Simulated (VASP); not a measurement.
# MoS2 in VASP: single point with PBEsol+D3(BJ)

Aim: the single point of MoS2 with PBEsol+D3(BJ).

Program: VASP 6.6.1. These are calculated values, not measurements. Logs are shortened: lines on timing, memory, paths and dates and some standing lists are left out, and cuts for length are marked.

**1. The cell of the first run**

The cell holds a slab with vacuum, 3 atoms: a = 3.146 Å, b = 3.146 Å, c = 24.520 Å, α = 90.00°, β = 90.00°, γ = 120.00°.

**2. Single point, PBEsol+D3(BJ)**

INCAR reads:

```
SYSTEM = MoS2
PREC = Accurate ; ENCUT = 400
EDIFF = 1E-6 ; ISMEAR = 0
SIGMA = 0.04 ; LREAL = .False.
LASPH = .True. ; NELM = 120
ALGO = Normal ; ISIF = 2
LWAVE = .False. ; LCHARG = .True.
LDIPOL = .True. ; IDIPOL = 3
DIPOL = 0.5 0.5 0.366 ; GGA = PS
IVDW = 12 ; LELF = .True.
LVHAR = .True. ; LVACPOTAV = .True.
NBANDS = 20 ; GGA_COMPAT = .False.
NELMDL = -8
```

KPOINTS reads:

```
regular mesh
0
Gamma
  12 12 1
  0 0 0
```

POSCAR reads:

```
MoS2
1.0
    3.1462484848      0.0000000000      0.0000000000
   -1.5731242424      2.7247311145      0.0000000000
    0.0000000000      0.0000000000     24.5200000000
S Mo
2 1
Direct
    0.6666666667      0.3333333333      0.3024781419
    0.6666666667      0.3333333333      0.4290834942
    0.3333333333      0.6666666667      0.3658365951
```

Potentials or basis: VASP PAW PBE potentials, release 64 (S, Mo_sv).

Command:

```
$ cat potpaw_PBE.64/S/POTCAR potpaw_PBE.64/Mo_sv/POTCAR > POTCAR
$ mpirun -np 1 vasp_std > vasp.out
```

OUTCAR:

```text
SYSTEM = MoS2
   PREC = Accurate
   ENCUT = 400
   EDIFF = 1E-6
   ISMEAR = 0
   LREAL = .False.
   LASPH = .True.
   NELM = 120
   ISIF = 2
   GGA = PS
   IVDW = 12
   NELMDL = -8
 IVDW          = 12

 ion  position               nearest neighbor table
   1  0.667  0.333  0.302-   3 2.39   3 2.39   3 2.39
   2  0.667  0.333  0.429-   3 2.39   3 2.39   3 2.39
   3  0.333  0.667  0.366-   2 2.39   2 2.39   2 2.39   1 2.39   1 2.39   1 2.39

  LATTYP: Found a hexagonal cell.
 ALAT       =     3.1462484848
 C/A-ratio  =     7.7934086003

  Lattice vectors:

 A1 = (   3.1462484848,   0.0000000000,   0.0000000000)
 A2 = (  -1.5731242424,   2.7247311145,   0.0000000000)
 A3 = (   0.0000000000,   0.0000000000,  24.5200000000)

Analysis of symmetry for initial positions (statically):
=====================================================================
 Subroutine PRICEL returns:
 Original cell was already a primitive cell.

 Routine SETGRP: Setting up the symmetry group for a
 hexagonal supercell.

 Subroutine GETGRP returns: Found  6 space group operations
 (whereof  6 operations were pure point group operations)
 out of a pool of 24 trial point group operations.

The static configuration has the point symmetry C_3v.

Analysis of symmetry for dynamics (positions and initial velocities):
=====================================================================
 Subroutine PRICEL returns:
 Original cell was already a primitive cell.

 Routine SETGRP: Setting up the symmetry group for a
 hexagonal supercell.

 Subroutine GETGRP returns: Found  6 space group operations
 (whereof  6 operations were pure point group operations)
 out of a pool of 24 trial point group operations.

The dynamic configuration has the point symmetry C_3v.

 Subroutine INISYM returns: Found  6 space group operations
 (whereof  6 operations are pure point group operations),
 and found     1 'primitive' translations

----------------------------------------------------------------------------------------

                                     Primitive cell

  volume of cell :     210.2021

  direct lattice vectors                    reciprocal lattice vectors
     3.146248485  0.000000000  0.000000000     0.317838850  0.183504346  0.000000000
    -1.573124242  2.724731114  0.000000000     0.000000000  0.367008691  0.000000000
     0.000000000  0.000000000 24.520000000     0.000000000  0.000000000  0.040783034

  length of vectors
     3.146248485  3.146248485 24.520000000     0.367008691  0.367008691  0.040783034

  position of ions in fractional coordinates (direct lattice)
     0.666666667  0.333333333  0.302478142
     0.666666667  0.333333333  0.429083494
     0.333333333  0.666666667  0.365836595

  ion indices of the primitive-cell ions
   primitive index   ion index
                 1           1
                 2           2
                 3           3

----------------------------------------------------------------------------------------

 KPOINTS: regular mesh

Automatic generation of k-mesh.
 Grid dimensions read from file:
 generate k-points for:   12   12    1

 Generating k-lattice:

  Cartesian coordinates                     Fractional coordinates (reciprocal lattice)
     0.026486571  0.015292029  0.000000000     0.083333333  0.000000000  0.000000000
     0.000000000  0.030584058  0.000000000     0.000000000  0.083333333  0.000000000
     0.000000000  0.000000000  0.040783034     0.000000000  0.000000000  1.000000000

  Length of vectors
     0.030584058  0.030584058  0.040783034

  Shift w.r.t. Gamma in fractional coordinates (k-lattice)
     0.000000000  0.000000000  0.000000000

 Subroutine IBZKPT returns following result:
 ===========================================

 Found     19 irreducible k-points:

 Following reciprocal coordinates:
            Coordinates               Weight
  0.000000  0.000000  0.000000      1.000000
  0.083333  0.000000  0.000000      6.000000
  0.166667  0.000000  0.000000      6.000000
  0.250000  0.000000  0.000000      6.000000
  0.333333  0.000000  0.000000      6.000000
  0.416667  0.000000  0.000000      6.000000
[... 11 lines left out ...]
  0.333333  0.250000  0.000000     12.000000
  0.333333  0.333333  0.000000      2.000000
   k-points           NKPTS =     19   k-points in BZ     NKDIM =     19   number of bands    NBANDS=     20
   number of dos      NEDOS =    301   number of ions     NIONS =      3
   total plane-waves  NPLWV =  92160
   dimension x,y,z NGX =    24 NGY =   24 NGZ =  160
   dimension x,y,z NGXF=    48 NGYF=   48 NGZF=  320
   ions per type =               2   1
   NGX,Y,Z   is equivalent  to a cutoff of  12.68, 12.68, 10.85 a.u.
   NGXF,Y,Z  is equivalent  to a cutoff of  25.36, 25.36, 21.70 a.u.
 SYSTEM =  MoS2
   PREC   = accura    normal or accurate (medium, high low for compatibility)
   ISTART =      0    job   : 0-new  1-cont  2-samecut
   ICHARG =      2    charge: 1-file 2-atom 10-const
   ISPIN  =      1    spin polarized calculation?
   LNONCOLLINEAR =      F non collinear calculations
   LSORBIT =      F    spin-orbit coupling
   LASPH  =      T    aspherical Exc in radial PAW
   ENCUT  =  400.0 eV  29.40 Ry    5.42 a.u.   5.13  5.13 39.99*2*pi/ulx,y,z
   NELM   =    120;   NELMIN=  2; NELMDL= -8     # of ELM steps
   EDIFF  = 0.1E-05   stopping-criterion for ELM
   LREAL  =      F    real-space projection
   EDIFFG = 0.1E-04   stopping-criterion for IOM
   NSW    =      0    number of steps for IOM
   IBRION =     -1    ionic relax: 0-MD 1-quasi-New 2-CG
   NFREE  =      0    steps in history (QN), initial steepest desc. (CG)
   ISIF   =      2    stress and relaxation
   ISYM   =      2    0-nonsym 1-usesym 2-fastsym
   POTIM  = 0.5000    time-step for ionic-motion
   TEBEG  =    0.0;   TEEND  =   0.0 temperature during run
   PSTRESS=    0.0 pullay stress
   NELECT =      26.0000    total number of electrons
   NUPDOWN=      -1.0000    fix difference up-down
   EMIN   =  10.00;   EMAX   =-10.00  energy-range for DOS
   EFERMI =   0.00;   METHOD = LEGACY
   ISMEAR =     0;   SIGMA  =   0.04  broadening in eV -4-tet -1-fermi 0-gaus
   EFERMI_NEDOS =   21; number of points for ismear=-14 and -15
   IALGO  =     38    algorithm
   IMIX   =      4    mixing-type and parameters
     AMIX     =   0.40;   BMIX     =  1.00
     AMIX_MAG =   1.60;   BMIX_MAG =  1.00
  volume/ion in A,a.u.               =      70.07       472.84
  Fermi-wavevector in a.u.,A,eV,Ry     =   0.815681  1.541413  9.052434  0.665335
  Thomas-Fermi vector in A             =   1.925813
   LORBIT       =      0    0 simple, 1 ext, 2 COOP (PROOUT), +10 PAW based schemes
   GGA     = PS    functional components
   LHFCALC =     F    Hartree Fock is set to
   AEXX    =    0.0000 exact exchange contribution
   IVDW    =    12    specifies the selected vdW correction
   LEPSILON=     F    determine dielectric tensor
   LRPA    =     F    only Hartree local field effects (RPA)
 non-spin polarized calculation
 Gauss-broadening in eV      SIGMA  =   0.04
  energy-cutoff  :      400.00
  volume of cell :      210.20
 maximum number of plane-waves:      3847
 NGX is ok and might be reduce to    24
   NGX = 11   NGY = 11   NGZ = 79

 dipolmoment           0.000000      0.000000     -0.000094 electrons x Angstroem

 number of electron      26.0000001 magnetization

 dipolmoment           0.000000      0.000000      0.000108 electrons x Angstroem

 Free energy of the ion-electron system (eV)
  ---------------------------------------------------
  ext. energy  EPLUGINS =         0.00000000
  ---------------------------------------------------
  free energy    TOTEN  =       -23.42232109 eV

  energy without entropy =      -23.42232109  energy(sigma->0) =      -23.42232109

 E-fermi :  -2.3922     XC(G=0):  -3.1667

 val. band max:       -2.7244132390   @ k =   0.3333   0.3333   0.0000
 cond. band min:      -0.9425048018   @ k =   0.3333   0.3333   0.0000
 fundamental gap:      1.7819084372
 Fermi energy:        -2.3922232418

 k-point     1 :       0.0000    0.0000    0.0000
  band No.  band energies     occupation
      1     -63.4133      2.00000
      2     -37.6261      2.00000
      3     -37.3700      2.00000
      4     -37.3700      2.00000
      5     -16.9360      2.00000
      6     -15.5567      2.00000
[... 12 lines left out ...]
     19       2.9518      0.00000
     20       3.3874      0.00000

 k-point     2 :       0.0833    0.0000    0.0000
  band No.  band energies     occupation
      1     -63.4103      2.00000
      2     -37.6204      2.00000
      3     -37.3994      2.00000
      4     -37.3767      2.00000
      5     -16.8267      2.00000
      6     -15.5128      2.00000
[... 12 lines left out ...]
     19       3.0907      0.00000
     20       3.5629      0.00000

 k-point     3 :       0.1667    0.0000    0.0000
  band No.  band energies     occupation
      1     -63.4022      2.00000
      2     -37.6045      2.00000
      3     -37.4793      2.00000
      4     -37.3947      2.00000
      5     -16.5158      2.00000
      6     -15.3882      2.00000
[... 12 lines left out ...]
     19       3.4969      0.00000
     20       3.9898      0.00000

 k-point     4 :       0.2500    0.0000    0.0000
  band No.  band energies     occupation
      1     -63.3911      2.00000
      2     -37.5870      2.00000
      3     -37.5826      2.00000
      4     -37.4195      2.00000
      5     -16.0547      2.00000
      6     -15.2048      2.00000
[... 12 lines left out ...]
     19       4.1315      0.00000
     20       4.6566      0.00000

 k-point     5 :       0.3333    0.0000    0.0000
  band No.  band energies     occupation
      1     -63.3799      2.00000
      2     -37.6929      2.00000
      3     -37.5607      2.00000
      4     -37.4440      2.00000
      5     -15.5349      2.00000
      6     -15.0028      2.00000
[... 12 lines left out ...]
     19       4.8179      0.00000
     20       5.2707      0.00000

 k-point     6 :       0.4167    0.0000    0.0000
  band No.  band energies     occupation
      1     -63.3717      2.00000
      2     -37.7692      2.00000
      3     -37.5446      2.00000
      4     -37.4619      2.00000
      5     -15.0992      2.00000
      6     -14.8398      2.00000
[... 12 lines left out ...]
     19       5.0796      0.00000
     20       5.3434      0.00000

 k-point     7 :       0.5000    0.0000    0.0000
  band No.  band energies     occupation
      1     -63.3687      2.00000
      2     -37.7969      2.00000
      3     -37.5388      2.00000
      4     -37.4683      2.00000
      5     -14.9232      2.00000
      6     -14.7763      2.00000
[... 12 lines left out ...]
     19       5.1877      0.00000
     20       5.6456      0.00000
[... 162 lines left out ...]
 k-point    15 :       0.3333    0.1667    0.0000
  band No.  band energies     occupation
      1     -63.3687      2.00000
      2     -37.7438      2.00000
      3     -37.5388      2.00000
      4     -37.5241      2.00000
      5     -14.9462      2.00000
      6     -14.7563      2.00000
[... 12 lines left out ...]
     19       6.0099      0.00000
     20       6.0239      0.00000

 k-point    16 :       0.4167    0.1667    0.0000
  band No.  band energies     occupation
      1     -63.3661      2.00000
      2     -37.7622      2.00000
      3     -37.5357      2.00000
      4     -37.5337      2.00000
      5     -14.7922      2.00000
      6     -14.6950      2.00000
[... 12 lines left out ...]
     19       6.5312      0.00000
     20       6.5493      0.00000

 k-point    17 :       0.2500    0.2500    0.0000
  band No.  band energies     occupation
      1     -63.3687      2.00000
      2     -37.7186      2.00000
      3     -37.5501      2.00000
      4     -37.5388      2.00000
      5     -14.9537      2.00000
      6     -14.7496      2.00000
[... 12 lines left out ...]
     19       5.7443      0.00000
     20       6.0433      0.00000

 k-point    18 :       0.3333    0.2500    0.0000
  band No.  band energies     occupation
      1     -63.3646      2.00000
      2     -37.7239      2.00000
      3     -37.5926      2.00000
      4     -37.5308      2.00000
      5     -14.7165      2.00000
      6     -14.6450      2.00000
[... 12 lines left out ...]
     19       5.5796      0.00000
     20       6.6647      0.00000

 k-point    19 :       0.3333    0.3333    0.0000
  band No.  band energies     occupation
      1     -63.3631      2.00000
      2     -37.6922      2.00000
      3     -37.6422      2.00000
      4     -37.5279      2.00000
      5     -14.6311      2.00000
      6     -14.6004      2.00000
[... 12 lines left out ...]
     19       4.9372      0.00000
     20       6.9584      0.00000

------------------------ aborting loop because EDIFF is reached ----------------------------------------

 Edisp (eV)   -0.73684

 E8    (eV) :    -0.4831

  FORCE on cell =-STRESS in cart. coord.  units (eV):
  Direction    XX          YY          ZZ          XY          YZ          ZX
  --------------------------------------------------------------------------------------
  -------------------------------------------------------------------------------------
  Total      -0.92513    -0.92513    -0.00818    -0.00000     0.00000    -0.00000
  in kB      -7.05145    -7.05145    -0.06235    -0.00000     0.00000    -0.00000
  external pressure =       -4.72 kB  Pullay stress =        0.00 kB

 VOLUME and BASIS-vectors are now :
 -----------------------------------------------------------------------------
  energy-cutoff  :      400.00
  volume of cell :      210.20
      direct lattice vectors                 reciprocal lattice vectors
     3.146248485  0.000000000  0.000000000     0.317838850  0.183504346  0.000000000
    -1.573124242  2.724731114  0.000000000     0.000000000  0.367008691  0.000000000
     0.000000000  0.000000000 24.520000000     0.000000000  0.000000000  0.040783034

 POSITION                                       TOTAL-FORCE (eV/Angst)
 -----------------------------------------------------------------------------------
      1.57312      0.90824      7.41676        -0.000000      0.000000     -0.012873
      1.57312      0.90824     10.52113         0.000000     -0.000000      0.056349
     -0.00000      1.81649      8.97031        -0.000000      0.000000     -0.043476
 -----------------------------------------------------------------------------------
    total drift:                                0.000000      0.000000     -0.000123

  FREE ENERGIE OF THE ION-ELECTRON SYSTEM (eV)
  ---------------------------------------------------
  free  energy   TOTEN  =       -24.1591651493 eV

  energy  without entropy=      -24.1591651493  energy(sigma->0) =      -24.15916515

 vacuum level on the upper side and lower side of the slab         3.234         3.232
```

It took 87 s on 1 thread of Intel Xeon Platinum 8259CL at 2.50GHz (Skylake/Cascade Lake), shared host; peak memory 0.28 GiB.

Results:

| Quantity | Value |
| --- | --- |
| Free energy | -24.1592 eV |
| Largest force | 0.056 eV/Å |
| Band gap on the k mesh | 1.78 eV |
| Dispersion energy per atom | -0.246 eV |

Forces in eV/Å, atoms in the order of the input:
```
S    0.000  0.000 -0.013
S    0.000  0.000  0.056
Mo   0.000  0.000 -0.043
```

Caveat: the PAW data sets were made with another functional, which shifts forces and pressure a little.
